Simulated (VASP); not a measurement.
A run of VASP 6.6.1:

Contents of INCAR:

```
PREC = Accurate
ENCUT = 520
EDIFF = 1E-7
ISMEAR = -1
SIGMA = 0.1
LREAL = False
LASPH = True
NELM = 100
ALGO = Normal
ISIF = 2
LWAVE = False
LCHARG = False
GGA = PE
NBANDS = 22
```

Contents of KPOINTS:

```
Automatic mesh
0
Gamma
  18 18 10
```

POSCAR

```
Rh
1.0
    2.7255731700      0.0000000000      0.0000000000
   -1.3627865850      2.3604156051      0.0000000000
    0.0000000000      0.0000000000      4.3908388262
Rh
2
Direct
    0.3333333333      0.6666666667      0.2500000000
    0.6666666667      0.3333333333      0.7500000000
```

Potentials or basis: VASP PAW PBE potentials, release 64 (Rh_pv).

Command:

```bash
$ cat potpaw_PBE.64/Rh_pv/POTCAR > POTCAR
$ mpirun -np 1 vasp_std > vasp.out
```

Hardware: 1 thread of Oxide Virtual Turin-like Processor, with other jobs on the host.

Question: Estimate the wall time of this run.

Answer: Run time: 2.6 min on 1 thread of Oxide Virtual Turin-like Processor, with other jobs on the host, peak memory 0.19 GiB. Counts: scf iterations 13, k points 222.
